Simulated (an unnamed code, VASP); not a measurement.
**One calculation of Cs, two programs**

Contents of INCAR:

```
PREC = Accurate ; ENCUT = 600
EDIFF = 1E-7 ; ISMEAR = 0
SIGMA = 0.1 ; LREAL = False
LASPH = True ; NELM = 100
ALGO = Normal ; ISIF = 3
LWAVE = False ; LCHARG = False
GGA = PE ; IBRION = 2
NSW = 90 ; EDIFFG = -0.04
```

KPOINTS

```
Automatic mesh
0
Gamma
  4 4 4
```

Contents of POSCAR:

```
Cs
1.0
    4.4129918800      0.0000000000      0.0000000000
    0.0000000000      4.4129918800      0.0000000000
    0.0000000000      0.0000000000      7.3771814700
Cs
1
Direct
    0.5000000000      0.5000000000      0.0000000000
```

Input for the unnamed code:

```yaml
crystal:
  lattice:
    - [4.41299188, 0.0, 0.0]
    - [0.0, 4.41299188, 0.0]
    - [0.0, 0.0, 7.37718147]
  atoms:
    - { symbol: Cs, position: [0.5, 0.5, 0.0] }
basis:
  ecutwfc: 420
kpoints:
  mp_grid: { grid: [4, 4, 4] }
hamiltonian:
  xc: pbe
scf:
  occupations: { method: gaussian, width: 0.1 }
  lower_state_search: "off"
output:
  forces: true
  stress: true
  eigenvalues: true
relax:
  adjacent_minimum: "off"
  f_tol: 0.04
  max_steps: 70
  cell: { stress_tol: 0.4 }
```

Alike in both runs: task relaxation of cell and atoms; functional PBE; k mesh 4 × 4 × 4; occupations gaussian, width 0.1 eV; no spin polarisation.

```csv
,VASP,unnamed code
version,VASP 6.6.1,unnamed code
potentials or method,"VASP PAW PBE potentials, release 64 (Cs_sv)","scalar-relativistic, plane waves, PAW"
plane-wave cutoff (eV),600,420
valence electrons in the cell,9,9
```

The unnamed code gave:

| Quantity | Value |
| --- | --- |
| gap on the k mesh at the Fermi level, each at its own relaxed structure (eV) | none |
| relaxed volume (Å³/atom) | 145.55 |
| relaxed length of the cell vector where the two differ most in proportion (Å) | 5.494 |

Question: Which values does VASP return?

Answer: gap on the k mesh at the Fermi level, each at its own relaxed structure (eV): none; relaxed volume (Å³/atom): 130.77; relaxed length of the cell vector where the two differ most in proportion (Å): 5.034.

A gap of «none» marks a metal or a gap that the smearing closes. One of these differences is far larger than is usual between the two programs; its cause wasn't traced.

Spin-orbit coupling is off throughout.

Time and hardware:

- unnamed code: 16 s of wall time on 1 thread of an Intel Xeon Platinum 8259CL (Skylake/Cascade Lake), started by `dft run input.yaml --threads 1 --pin off --max-ram 2560MiB --backend cpu --events-out ev --progress --plain --runs-dir out`.

Each run was timed once on a shared host, so it is rough. The unnamed code's time covers its whole relaxation, of 8 steps. The unnamed code was a development build.
